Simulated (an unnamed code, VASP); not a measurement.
**BaNb: VASP beside the unnamed code**

```
Ba Nb
1.0
     3.85375    0.00000    0.00000
    -1.92687    3.33744    0.00000
     0.00000    0.00000    3.75875
Ba Nb
1 1
Direct
  0.00000 0.00000 0.00000
  0.66667 0.33333 0.50000
```

Alike in both runs: task relaxation of cell and atoms; functional PBE; k mesh 6 × 6 × 4; occupations gaussian, width 0.1 eV; no spin polarisation.

```csv
,VASP,unnamed code
version,VASP 6.6.1,unnamed code
potentials or method,"VASP PAW PBE potentials, release 64 (Ba_sv, Nb_sv)","scalar-relativistic, plane waves, PAW"
plane-wave cutoff (eV),600,420
valence electrons in the cell,23,23
```

|  | VASP | unnamed code | unnamed code less VASP |
| --- | --- | --- | --- |
| gap on the k mesh at the Fermi level, each at its own relaxed structure (eV) | none | none | - |
| relaxed volume (Å³/atom) | 27.57 | 27.05 | -0.520 |
| relaxed length of the cell vector where the two differ most in proportion (Å) | 3.285 | 3.245 | -0.0407 |

A gap of «none» marks a metal or a gap that the smearing closes.

The k mesh is coarse, so the values compare programs but aren't converged. Spin-orbit coupling is off throughout.

Run times:

- unnamed code: 53 s of wall time on 1 thread of an Intel Xeon Platinum 8259CL (Skylake/Cascade Lake), started by `dft run input.yaml --threads 1 --pin off --max-ram 2560MiB --backend cpu --events-out ev --progress --plain --runs-dir out`.

Each run was timed once on a host shared with other jobs, which can slow it. The unnamed code's time covers its whole relaxation, of 17 steps. The unnamed code was a development build. These times show the scale of the cost.
